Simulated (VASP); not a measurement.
NbWS4:

```
CELL_PARAMETERS angstrom
4.18385 0.00000 0.00000
0.00000 4.18385 0.00000
0.00000 0.00000 5.91681
ATOMIC_POSITIONS crystal
Nb 0.00000 0.00000 0.00000
W 0.50000 0.50000 0.50000
S 0.50000 0.00000 0.72658
S 0.00000 0.50000 0.27342
S 0.50000 0.00000 0.27342
S 0.00000 0.50000 0.72658
```

The cell was generated, and may not be a known phase.

```yaml
Program: VASP 6.6.1
Task: relaxation of cell and atoms
Functional: PBE
Potentials_or_basis: VASP PAW PBE potentials, release 64 (Nb_sv, W_sv, S)
Cutoff: 500 eV
k_mesh: 3 × 3 × 2
Occupations: gaussian, width 0.15 eV
Spin: no spin polarisation
```

At the start: pressure 3.6 GPa; volume 17.26 Å³/atom.

Task: How do energy, volume and symmetry change on relaxing?

Result: Over 5 steps the energy falls by 39.7 meV/atom and the volume is 17.55 Å³/atom (+1.7 %); space group P4/mmm (No. 123, to 0.1 Å) before and after.

The path:
| step | energy change (eV) | largest force (eV/Å) | pressure (GPa) | volume (Å³) |
| --- | --- | --- | --- | --- |
| 1 | 0.0000 | 1.3189 | 3.64 | 103.57 |
| 2 | -0.1670 | 0.2180 | -4.75 | 109.54 |
| 3 | -0.1827 | 0.4365 | -3.06 | 108.13 |
| 4 | -0.2358 | 0.0396 | 0.93 | 104.75 |
| 5 | -0.2382 | 0.0428 | 0.20 | 105.31 |

Final structure:
```
Nb W S
1.0
     4.18394    0.00000    0.00000
     0.00000    4.18394    0.00000
     0.00000    0.00000    6.01611
Nb W S
1 1 4
Direct
  0.00000 0.00000 0.00000
  0.50000 0.50000 0.50000
  0.50000 0.00000 0.74009
  0.00000 0.50000 0.25991
  0.50000 0.00000 0.25991
  0.00000 0.50000 0.74009
```

Caveat: the k points lie up to 0.52 Å⁻¹ apart in the final cell, too coarse for converged energies and pressures of a metal; an odd number of electrons without spin polarisation forces a metal; a magnetic or distorted state may lie lower; the relaxation stopped at a loose force limit of 0.08 eV/Å, so its end isn't a converged minimum.

Time and hardware: the PBE cell relaxation behind this (6 atoms in its input) took 1.7 min (wall time) on one MPI rank of Intel Xeon (Emerald Rapids). Command: `mpirun -np 1 vasp_std > vasp.out`. The host was shared with other jobs, which can slow a run.
